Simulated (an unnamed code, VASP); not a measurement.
Al2O3 in VASP and in the unnamed code

POSCAR

```
Al2O3
1.0
    2.3795000000      1.3738049700      4.3303333300
   -2.3795000000      1.3738049700      4.3303333300
    0.0000000000     -2.7476099300      4.3303333300
Al O
4 6
Direct
    0.3522000000      0.3522000000      0.3522000000
    0.1478000000      0.1478000000      0.1478000000
    0.6478000000      0.6478000000      0.6478000000
    0.8522000000      0.8522000000      0.8522000000
    0.5563000000      0.9437000000      0.2500000000
    0.9437000000      0.2500000000      0.5563000000
    0.2500000000      0.5563000000      0.9437000000
    0.4437000000      0.0563000000      0.7500000000
    0.0563000000      0.7500000000      0.4437000000
    0.7500000000      0.4437000000      0.0563000000
```

Contents of INCAR.step1:

```
SYSTEM = Al2O3
PREC     = Accurate       ! precision mode
ENCUT    = 520            ! plane-wave cutoff, eV
EDIFF    = 1E-5           ! SCF threshold, eV
ISMEAR   = 0              ! smearing method
SIGMA    = 0.03           ! smearing width, eV
LREAL    = .FALSE.        ! projectors in reciprocal space
LASPH    = .TRUE.         ! aspherical terms in the spheres
NELM     = 60             ! most SCF steps
ALGO     = Normal         ! electronic algorithm
ISIF     = 2              ! what is computed and relaxed
LWAVE    = .TRUE.         ! write WAVECAR
LCHARG   = .FALSE.        ! write CHGCAR
GGA      = PE             ! functional
NBANDS   = 35             ! bands
KPAR     = 2
```

Contents of INCAR.step2:

```
SYSTEM = Al2O3
PREC     = Accurate       ! precision mode
ENCUT    = 520            ! plane-wave cutoff, eV
EDIFF    = 1E-7           ! SCF threshold, eV
ISMEAR   = 0              ! smearing method
SIGMA    = 0.03           ! smearing width, eV
LREAL    = .FALSE.        ! projectors in reciprocal space
LASPH    = .TRUE.         ! aspherical terms in the spheres
NELM     = 60             ! most SCF steps
ALGO     = Normal         ! electronic algorithm
ISIF     = 2              ! what is computed and relaxed
LWAVE    = .FALSE.        ! write WAVECAR
LCHARG   = .FALSE.        ! write CHGCAR
GGA      = PE             ! functional
LHFCALC  = .TRUE.         ! exact exchange
HFSCREEN = 0.2079         ! screening, 1/A
PRECFOCK = Fast         
ISTART   = 1            
NBANDS   = 35             ! bands
KPAR     = 2
```

Contents of KPOINTS:

```
Automatic mesh
0
G
  4 4 4
  0 0 0
```

Input for the unnamed code:

```yaml
crystal:
  lattice:
    - [2.3795, 1.37380497, 4.33033333]
    - [-2.3795, 1.37380497, 4.33033333]
    - [0.0, -2.74760993, 4.33033333]
  atoms:
    - { symbol: Al, position: [0.3522, 0.3522, 0.3522] }
    - { symbol: Al, position: [0.1478, 0.1478, 0.1478] }
    - { symbol: Al, position: [0.6478, 0.6478, 0.6478] }
    - { symbol: Al, position: [0.8522, 0.8522, 0.8522] }
    - { symbol: O, position: [0.5563, 0.9437, 0.25] }
    - { symbol: O, position: [0.9437, 0.25, 0.5563] }
    - { symbol: O, position: [0.25, 0.5563, 0.9437] }
    - { symbol: O, position: [0.4437, 0.0563, 0.75] }
    - { symbol: O, position: [0.0563, 0.75, 0.4437] }
    - { symbol: O, position: [0.75, 0.4437, 0.0563] }
scf:
  occupations: { method: gaussian, width: 0.03 }
output:
  eigenstates:
    kpoints:
      - [0.125, -0.375, -0.375]
      - [0.125, -0.375, -0.125]
      - [0.125, -0.375, 0.125]
      - [0.125, -0.375, 0.375]
      - [0.125, -0.125, -0.375]
      - [0.125, -0.125, -0.125]
      - [0.125, -0.125, 0.125]
      - [0.125, -0.125, 0.375]
      - [0.125, 0.125, -0.375]
      - [0.125, 0.125, -0.125]
      - [0.125, 0.125, 0.125]
      - [0.125, 0.125, 0.375]
      - [0.125, 0.375, -0.375]
      - [0.125, 0.375, -0.125]
      - [0.125, 0.375, 0.125]
      - [0.125, 0.375, 0.375]
      - [0.375, -0.375, -0.375]
      - [0.375, -0.375, -0.125]
      - [0.375, -0.375, 0.125]
      - [0.375, -0.375, 0.375]
      - [0.375, -0.125, -0.375]
      - [0.375, -0.125, -0.125]
      - [0.375, -0.125, 0.125]
      - [0.375, -0.125, 0.375]
      - [0.375, 0.125, -0.375]
      - [0.375, 0.125, -0.125]
      - [0.375, 0.125, 0.125]
      - [0.375, 0.125, 0.375]
      - [0.375, 0.375, -0.375]
      - [0.375, 0.375, -0.125]
      - [0.375, 0.375, 0.125]
      - [0.375, 0.375, 0.375]
hamiltonian:
  xc: hse06
kpoints:
  mp_grid: { grid: [4, 4, 4] }
```

Alike in both runs: task single point; functional HSE06; k mesh 4 × 4 × 4; occupations gaussian, width 0.03 eV; no spin polarisation.

```csv
,VASP,unnamed code
version,VASP 6.6.1,unnamed code
potentials or method,"VASP PAW PBE potentials, release 64 (Al, O)","scalar-relativistic, plane waves, PAW"
plane-wave cutoff (eV),520,420
valence electrons in the cell,48,48
```

```tsv
	VASP	unnamed code	unnamed code less VASP
gap on the k mesh at the Fermi level (eV)	8.08	8.10	+0.022
least direct gap on the mesh (eV)	8.08	8.10	+0.022
```

How long it took:

|  | VASP | unnamed code |
| --- | --- | --- |
| wall time | not given | 175 s |
| run on | 2 cores (one MPI rank each) | 8 threads |
| processor | Intel Xeon Platinum 8259CL (Skylake/Cascade Lake) | Intel Xeon at 2.5 GHz (Skylake/Cascade Lake) |
| launch command | `mpirun -np 2 vasp_std > vasp.out` | `dft run input.yaml --threads 8 --pin off --max-ram 20480MiB --backend cpu --events-out ev --progress --plain --runs-dir out` |

Each time is that of a single run on a host shared with other jobs, which can slow it. A run may also have computed things that aren't shown. The unnamed code was a development build. These times show the scale of the cost.
